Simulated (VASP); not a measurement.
KF:

```
CELL_PARAMETERS angstrom
0.00000 2.67185 2.67185
2.67185 0.00000 2.67185
2.67185 2.67185 0.00000
ATOMIC_POSITIONS crystal
K 0.00000 0.00000 0.00000
F 0.50000 0.50000 0.50000
```

* Program: VASP 6.6.1
* Task: relaxation of cell and atoms
* Functional: LDA
* Potentials or basis: VASP PAW LDA potentials, release 64 (K_sv, F)
* Cutoff: 600 eV
* k mesh: 6 × 6 × 6
* Occupations: gaussian, width 0.01 eV
* Spin: no spin polarisation

At the start: pressure -3.4 GPa; volume 19.07 Å³/atom.

Task: Where does the relaxation end?

Result: Over 3 steps the energy falls by 21.8 meV/atom and the volume is 17.30 Å³/atom (-9.3 %); space group Fm-3m (No. 225, to 0.1 Å) before and after.

The path:
| step | energy change (eV) | largest force (eV/Å) | pressure (GPa) | volume (Å³) |
| --- | --- | --- | --- | --- |
| 1 | 0.0000 | 0.0000 | -3.44 | 38.15 |
| 2 | -0.0360 | 0.0000 | -1.64 | 35.93 |
| 3 | -0.0436 | 0.0000 | -0.13 | 34.59 |

Final structure:
```
K F
1.0
     0.00000    2.58616    2.58616
     2.58616    0.00000    2.58616
     2.58616    2.58616    0.00000
K F
1 1
Cartesian
  0.0000 0.0000 0.0000
  2.5862 2.5862 2.5862
```

Time and hardware: the LDA cell relaxation behind this (2 atoms in its input) needed 19 s of wall time on one MPI rank of Intel Xeon 8481C. Command: `mpirun -np 1 vasp_std > vasp.out`. The host was shared with other jobs.
